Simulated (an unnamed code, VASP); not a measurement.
**AlGa3N4: VASP beside the unnamed code**

POSCAR

```
AlGa3N4
1.0
    5.1389202019      0.0000000000      0.0000171885
    0.0000000000      3.1634143063      0.0000000000
   -0.0036943786      0.0000000000      5.4769945779
Al Ga N
1 3 4
Direct
    0.0005828853      0.5022834501      0.6672982354
    0.4991712869      0.4971066428      0.3350606988
    0.4992511917      0.0237085607      0.8314570704
    0.9998609984     -0.0220016863      0.1661913851
    0.1194130440      0.4825963292      0.3406010344
    0.1173310426      0.0023057682      0.8259310373
    0.6202395499     -0.0022643753      0.1661937141
    0.6317500112      0.5188696775      0.6672678245
```

File INCAR.step1:

```
SYSTEM = AlGa3N4
ALGO = Normal
EDIFF = 1E-4
ENCUT = 520
GGA = PE
ISMEAR = 0
LASPH = .True.
LCHARG = .False.
LREAL = .False.
LWAVE = .True.
NBANDS = 41
NELM = 60
PREC = Accurate
SIGMA = 0.05
```

INCAR.step2

```
SYSTEM = AlGa3N4
ALGO = Normal
EDIFF = 1E-7
ENCUT = 520
ISIF = 2
ISMEAR = 0
ISTART = 1
LASPH = .True.
LCHARG = .False.
LMIXTAU = .True.
LREAL = .False.
LWAVE = .False.
METAGGA = R2SCAN
NBANDS = 41
NELM = 60
PREC = Accurate
SIGMA = 0.05
```

The input KPOINTS:

```
k-points
0
Gamma
  6 8 4
  0 0 0
```

Input for the unnamed code:

```yaml
crystal:
  lattice:
    - [5.1389202019, 0.0, 1.71885e-05]
    - [0.0, 3.1634143063, 0.0]
    - [-0.0036943786, 0.0, 5.4769945779]
  atoms:
    - { symbol: Al, position: [0.0005828853, 0.5022834501, 0.6672982354] }
    - { symbol: Ga, position: [0.4991712869, 0.4971066428, 0.3350606988] }
    - { symbol: Ga, position: [0.4992511917, 0.0237085607, 0.8314570704] }
    - { symbol: Ga, position: [0.9998609984, -0.0220016863, 0.1661913851] }
    - { symbol: "N", position: [0.119413044, 0.4825963292, 0.3406010344] }
    - { symbol: "N", position: [0.1173310426, 0.0023057682, 0.8259310373] }
    - { symbol: "N", position: [0.6202395499, -0.0022643753, 0.1661937141] }
    - { symbol: "N", position: [0.6317500112, 0.5188696775, 0.6672678245] }
basis:
  ecutwfc: 500
kpoints:
  mp_grid: { grid: [6, 8, 4] }
hamiltonian:
  xc: r2scan
scf:
  occupations: { method: gaussian, width: 0.05 }
output:
  forces: true
  stress: true
  eigenvalues: true
```

Change from the starting cell: mode 4 (143.8 1/cm) frozen in, largest displacement +0.075 Å.

Alike in both runs: task single point; functional r2SCAN; k mesh 6 × 8 × 4; occupations gaussian, width 0.05 eV; no spin polarisation.

|  | VASP | unnamed code |
| --- | --- | --- |
| version | VASP 6.6.1 | unnamed code |
| potentials or method | VASP PAW PBE potentials, release 64 (Al, Ga_d, N) | scalar-relativistic, plane waves, PAW |
| plane-wave cutoff (eV) | 520 | 500 |
| valence electrons in the cell | 62 | 62 |

|  | VASP | unnamed code | unnamed code less VASP |
| --- | --- | --- | --- |
| gap on the k mesh at the Fermi level (eV) | 2.87 | 2.87 | +0.001 |
| least direct gap on the mesh (eV) | 2.87 | 2.87 | +0.001 |
| pressure (GPa) | 0.7 | -0.1 | -0.75 |
| traceless stress, the component that is largest in VASP (GPa) | -0.22 | -0.21 | +0.016 |
| rms of the force components (eV/Å) | 0.119 | 0.113 | -0.0061 |

VASP's potentials were made for PBE, not for r2SCAN. Atom by atom the forces differ by 0.030 eV/Å (rms over components). With one functional, cell and mesh, what is left measures potentials, basis and numerics.

Run times:

|  | VASP | unnamed code |
| --- | --- | --- |
| wall time | not given | 9.2 s |
| run on | 1 core | 2 threads |
| processor | Intel Xeon 6975P-C (Granite Rapids) | AMD EPYC 9R45 (Zen 5) |
| launch command | `mpirun -np 1 vasp_std > vasp.out` | `dft run input.yaml --threads 2 --pin off --max-ram 5120MiB --backend cpu --events-out ev --progress --plain --runs-dir out` |

Each run was timed once on a shared host, so it is rough. A run may also have computed things that aren't shown. The unnamed code was a development build.
